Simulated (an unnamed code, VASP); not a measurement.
# One calculation of H4NF, two programs

```
H N F
1.0
     4.21447    2.43323    5.35433
    -4.21447    2.43323    5.35433
     0.00000   -4.86645    5.35433
H N F
32 8 8
Cartesian
  0.0000 0.0000 12.9480
  0.0000 0.0000 4.9165
  0.9310 0.2593 11.5273
  -0.2409 -0.9360 11.5273
  -0.6901 0.6766 11.5273
  0.6901 0.6766 3.4958
  0.2409 -0.9360 3.4958
  -0.9310 0.2593 3.4958
  -1.7594 1.4695 5.6028
  2.1523 0.7889 5.6028
  -0.3929 -2.2584 5.6028
  0.3929 2.6080 8.2800
  2.0621 -1.6443 8.2800
  -2.4551 -0.9637 8.2800
  -2.3693 -0.0788 5.2848
  1.1164 2.0913 5.2848
  1.2529 -2.0125 5.2848
  -1.2529 2.8540 7.9620
  3.0980 -0.3419 7.9620
  -1.8452 -2.5120 7.9620
  -3.2751 1.3520 4.9191
  2.8084 2.1603 4.9191
  0.4667 -3.5123 4.9191
  -0.4667 1.3542 7.5962
  1.4061 -0.2729 7.5962
  -0.9394 -1.0812 7.5962
  -3.0463 0.7757 6.5249
  2.1949 2.2503 6.5249
  0.8514 -3.0260 6.5249
  -0.8514 1.8405 9.2021
  2.0196 -0.1829 9.2021
  -1.1682 -1.6575 9.2021
  0.0000 0.0000 11.9154
  0.0000 0.0000 3.8839
  -2.6179 0.8857 5.5795
  2.0760 1.8243 5.5795
  0.5419 -2.7101 5.5795
  -0.5419 2.1564 8.2567
  2.1384 -0.6089 8.2567
  -1.5965 -1.5475 8.2567
  0.0000 0.0000 14.7508
  0.0000 0.0000 6.7193
  2.2102 0.6743 10.5973
  -0.5211 -2.2512 10.5973
  -1.6891 1.5769 10.5973
  1.6891 -3.2895 7.9201
  -3.6934 0.1820 7.9201
  2.0043 3.1075 7.9201
```

Alike in both runs: task electric field gradients; functional r2SCAN; k mesh 3 × 3 × 3; occupations fermi-dirac, width 0.02 eV; no spin polarisation.

|  | VASP | unnamed code |
| --- | --- | --- |
| version | VASP 6.6.1 | unnamed code |
| potentials or method | VASP PAW PBE potentials, release 64 (H_h, N_h, F_h) | plane-wave PAW, scalar-relativistic |
| plane-wave cutoff (eV) | 910 | 500 |
| valence electrons in the cell | 128 | 128 |

|  | VASP | unnamed code | unnamed code less VASP |
| --- | --- | --- | --- |
| gap on the k mesh at the Fermi level (eV) | 7.01 | 7.00 | -0.013 |
| rms of the force components (eV/Å) | 0.019 | 0.035 | +0.0155 |
| size of Vzz on the site where it differs most (V/Å²) | 7.0 | 7.5 | +0.52 |

VASP's potentials were made for PBE, not for r2SCAN. Atom by atom the forces differ by 0.017 eV/Å (rms over components).

Noted on VASP's run: the cutoff is under 1.25 times that of the potentials, so the pressure is a little rough.

Cost of the runs:

|  | VASP | unnamed code |
| --- | --- | --- |
| wall time | not given | 73 s |
| run on | 1 core | 1 thread |
| processor | Intel Xeon Platinum 8259CL (Skylake/Cascade Lake) | Arm Neoverse V2 |
| launch command | `mpirun -np 1 vasp_std > vasp.out` | `dft run input.yaml --threads 1 --pin off --max-ram 2560MiB --backend cpu --events-out ev --progress --plain --runs-dir out` |

Each run was timed once on a host shared with other jobs, which can slow it. A time includes anything else that the run computed. The unnamed code was a development build. These times show the scale of the cost.
